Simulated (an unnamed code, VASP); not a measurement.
Two plane-wave programs on Be3CdS2

File INCAR:

```
SYSTEM = Be3CdS2
PREC = Accurate
ENCUT = 600
EDIFF = 1E-7
ISMEAR = 0
SIGMA = 0.1
LREAL = .False.
LASPH = .True.
NELM = 120
ALGO = Normal
ISIF = 3
LWAVE = .False.
LCHARG = .False.
GGA = PE
IBRION = 2
NSW = 100
EDIFFG = -0.01
GGA_COMPAT = .False.
NELMIN = 4
```

KPOINTS

```
Automatic mesh
0
Gamma
  12 12 12
  0 0 0
```

POSCAR

```
Be3CdS2
1.0
    2.0378116729      1.1765311179      6.3465804881
   -2.0378116729      1.1765311179      6.3465804881
    0.0000000000     -2.3530622358      6.3465804881
Be Cd S
3 1 2
Direct
    0.0000000000      0.5000000000      0.0000000000
    0.5000000000      0.0000000000      0.0000000000
    0.0000000000      0.0000000000      0.5000000000
    0.0000000000      0.0000000000      0.0000000000
    0.5841938002      0.5841938002      0.5841938002
    0.4158061998      0.4158061998      0.4158061998
```

Input for the unnamed code:

```yaml
crystal:
  lattice:
    - [2.0378116729, 1.1765311179, 6.3465804881]
    - [-2.0378116729, 1.1765311179, 6.3465804881]
    - [0.0, -2.3530622358, 6.3465804881]
  atoms:
    - { symbol: Be, position: [0.0, 0.5, 0.0] }
    - { symbol: Be, position: [0.5, 0.0, 0.0] }
    - { symbol: Be, position: [0.0, 0.0, 0.5] }
    - { symbol: Cd, position: [0.0, 0.0, 0.0] }
    - { symbol: S, position: [0.5841938002, 0.5841938002, 0.5841938002] }
    - { symbol: S, position: [0.4158061998, 0.4158061998, 0.4158061998] }
basis:
  ecutwfc: 420
kpoints:
  mp_grid: { grid: [12, 12, 12] }
hamiltonian:
  xc: pbe
scf:
  occupations: { method: gaussian, width: 0.1 }
output:
  forces: true
  stress: true
  eigenvalues: true
  write_density: true
  write_potential: true
  elf: true
  volumetric_format: npy
relax:
  adjacent_minimum: "off"
  f_tol: 0.01
  max_steps: 80
  cell: { stress_tol: 0.05 }
```

Change from the starting cell: species swapped into the Tb2FeCo3 type (R-3m, No. 166).

Alike in both runs: task relaxation of cell and atoms; functional PBE; k mesh 12 × 12 × 12; occupations gaussian, width 0.1 eV; no spin polarisation.

|  | VASP | unnamed code |
| --- | --- | --- |
| version | VASP 6.6.1 | unnamed code |
| potentials or method | VASP PAW PBE potentials, release 64 (Be, Cd, S) | scalar-relativistic, plane waves, PAW |
| plane-wave cutoff (eV) | 600 | 420 |
| valence electrons in the cell | 30 | 38 |

VASP gave:

- gap on the k mesh at the Fermi level, each at its own relaxed structure (eV): none
- relaxed volume (Å³/atom): 15.30
- relaxed length of the cell vector where the two differ most in proportion (Å): 6.807

Problem. Estimate the unnamed code's values.

Solution. gap on the k mesh at the Fermi level, each at its own relaxed structure (eV): none; relaxed volume (Å³/atom): 15.27; relaxed length of the cell vector where the two differ most in proportion (Å): 6.795.

A gap of «none» marks a metal or a gap that the smearing closes. VASP's potentials hold 30 valence electrons a cell and the unnamed code's 38, so a difference there can come from the potentials and not from the codes.

Run times:

|  | unnamed code | VASP |
| --- | --- | --- |
| wall time | 74 s | not given |
| run on | 1 thread | 1 core |
| processor | Intel Xeon at 2.7 GHz | virtual AMD Turin |
| launch command | `dft run input.yaml --threads 1 --pin off --max-ram 2560MiB --backend cpu --events-out ev --progress --plain --runs-dir out` | `mpirun -np 1 vasp_std > vasp.out` |

Each time is that of a single run on a shared host, so it is rough. The unnamed code's time covers its whole relaxation, of 4 steps. The unnamed code was a development build. These times show the scale of the cost.
